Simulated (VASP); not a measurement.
Here is a VASP 6.6.1 calculation.

The input INCAR:

```
  PREC = Accurate
  ENCUT = 520
  EDIFF = 1E-6
  ISMEAR = -1
  SIGMA = 0.01
  LREAL = Auto
  LASPH = True
  NELM = 200
  ALGO = Normal
  ISIF = 2
  LWAVE = False
  LCHARG = True
  ISPIN = 2
  MAGMOM = 0.01 0 0.01 0.04 0.02 0.01 0 0.01 0.01 0.01 0.01 0.01 0.01 0 0.01 0.02 0.02 0.01 0.02 0.06 0.02 0.01 0.01 0.03 0.01 0.02 0.01 0.02 0.01 0.01 0.03 0.02 0.09
  LORBIT = 11
  NUPDOWN = 1.0
  LELF = True
  LVHAR = True
  NBANDS = 174
  GGA_COMPAT = False
```

File KPOINTS:

```
Automatic mesh
0
Gamma
  1 1 1
  0.25 0.25 0.25
```

The input POSCAR:

```
Ga16Sb16F
1.0
   -6.1326088200      6.1326088200     -6.1326088200
    6.1326088200      6.1326088200      6.1326088200
    6.1326088200     -6.1326088200     -6.1326088200
Ga Sb F
16 16 1
Direct
    0.0008274100     -0.0031854000     -0.0095267900
    0.0005381900      0.2531380600      0.7478440300
    0.0006811600      0.5001017800      0.4957367000
    0.0008284400      0.7512446200      0.2389460800
    0.2547813000      0.0008214500      0.7500622400
    0.2501686000      0.2484026900      0.4981220400
    0.2488064800      0.4964917400      0.2474073700
    0.2518669300      0.7533679500     -0.0003493500
    0.5025001500     -0.0016832900      0.4988231300
    0.5071682100      0.2532609800      0.2567435000
    0.4986862200      0.4963499100     -0.0030755600
    0.4945537200      0.7467253500      0.7499602400
    0.7509786700     -0.0011846400      0.2485207900
    0.7519781100      0.2480127100     -0.0010881900
    0.7495872900      0.5023388000      0.7486668300
    0.7461294900      0.7462889800      0.4950512400
    0.0005895700      0.0007649900      0.2449581900
    0.0004503600      0.2487320400     -0.0035606900
    0.0006479000      0.5037839000      0.7484099900
    0.0002712700      0.7474146600      0.4909524000
    0.2610620000      0.0073466400      0.0073602100
    0.2482951200      0.2474816700      0.7467270500
    0.2495689100      0.4970825600      0.4973096200
    0.2523117300      0.7478397500      0.2490474200
    0.5032085200     -0.0015359200      0.7484919500
    0.5015678100      0.2486845600      0.5021466700
    0.4973914700      0.4956311900      0.2456548600
    0.4997940000      0.7476284200      0.0008926700
    0.7527430200     -0.0002764600      0.4989245000
    0.7517329000      0.2481672000      0.2483729400
    0.7490043600      0.4962393900     -0.0024118700
    0.7408893200      0.7471670100      0.7467705700
    0.0013741400     -0.1452506100      0.7300878800
```

Potentials or basis: VASP PAW LDA potentials, release 64 (Ga_d, Sb, F).

Command:

```bash
$ cat potpaw_LDA.64/Ga_d/POTCAR potpaw_LDA.64/Sb/POTCAR potpaw_LDA.64/F/POTCAR > POTCAR
$ mpirun -np 1 vasp_std > vasp.out
```

Predict the largest force.

0.227 eV/Å.

What does it give for the pressure?

-1.4 GPa.

Stress tensor (GPa, compression positive):
```
-1.73 -0.07 -0.07
-0.07 -1.28 -0.28
-0.07 -0.28 -1.26
```

Caveat: the k points lie up to 0.72 Å⁻¹ apart; the total moment is fixed, so each spin has its own Fermi level and the state may be an excited one.

Cost: the LDA single point behind this (33 atoms in its input) took 13 min (wall time) on one MPI rank of Intel Xeon 8259CL. The host was shared, so the time is rough.
